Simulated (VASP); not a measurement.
Input of a VASP 6.6.1 run:

The input INCAR:

```
SYSTEM = W
PREC = Accurate
ENCUT = 520
EDIFF = 1E-6
ISMEAR = 0
SIGMA = 0.15
LREAL = .FALSE.
LASPH = .TRUE.
NELM = 80
ALGO = Fast
ISIF = 2
LWAVE = .FALSE.
LCHARG = .FALSE.
NBANDS = 13
```

File KPOINTS:

```
regular mesh
0
G
  22 22 22
  0 0 0
```

POSCAR

```
W
1.0
    0.0000000000      2.1873287525      1.6908051257
    2.1873287525      0.0000000000      1.6908051257
    2.1873287525      2.1873287525      0.0000000000
W
1
Direct
    0.0000000000      0.0000000000      0.0000000000
```

Potentials or basis: VASP PAW LDA potentials, release 64 (W_sv).

Run with:

```sh
$ cat potpaw_LDA.64/W_sv/POTCAR > POTCAR
$ mpirun -np 1 vasp_std > vasp.out
```

Q: Estimate the band gap on the k mesh.

A: Zero (bands 7 and 8 overlap by 5.64 eV).

Q: Predict the pressure.

A: -12.0 GPa.

Stress tensor (GPa, compression positive):
```
 -4.21   0.00   0.00
  0.00  -4.21   0.00
  0.00   0.00 -27.60
```

Caveat: the stress differs along the axes, from -28 to -4 GPa; spin-orbit coupling is left out, which moves the levels of the heavy elements.

The LDA single point behind this needed 1.8 min (wall time) on one MPI rank of Intel Xeon Platinum 8488C (Sapphire Rapids). The host was shared, so the time is rough.
